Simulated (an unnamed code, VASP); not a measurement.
**W3C: VASP beside the unnamed code**

```
CELL_PARAMETERS angstrom
3.77315 0.00000 0.00000
0.00000 3.77315 0.00000
0.00000 0.00000 3.73437
ATOMIC_POSITIONS crystal
W 0.00000 0.50000 0.50000
W 0.50000 0.00000 0.50000
W 0.50000 0.50000 0.00000
C 0.00000 0.00000 0.00000
```

Alike in both runs: task single point; functional PBE; k mesh 6 × 6 × 6; occupations gaussian, width 0.1 eV; no spin polarisation.

|  | VASP | unnamed code |
| --- | --- | --- |
| version | VASP 6.6.1 | unnamed code |
| potentials or method | VASP PAW PBE potentials, release 64 (W_sv, C) | scalar-relativistic, plane waves, PAW |
| plane-wave cutoff (eV) | 520 | 420 |
| valence electrons in the cell | 46 | 46 |

```tsv
	VASP	unnamed code	unnamed code less VASP
gap on the k mesh at the Fermi level (eV)	none	none	-
pressure (GPa)	15.6	14.5	-1.04
traceless stress, the component that is largest in VASP (GPa)	-0.50	-0.48	+0.018
```

A gap of «none» marks a metal or a gap that the smearing closes.

Spin-orbit coupling is off throughout.

Run times:

- unnamed code: 8.8 s of wall time on 1 thread (processor not recorded), started by `dft run input.yaml --threads 1 --pin off --max-ram 2560MiB --backend cpu --events-out ev --progress --plain --runs-dir out`.

Each time is that of a single run on a shared host, so it is rough. A time includes anything else that the run computed. The unnamed code was a development build. These times show the scale of the cost.
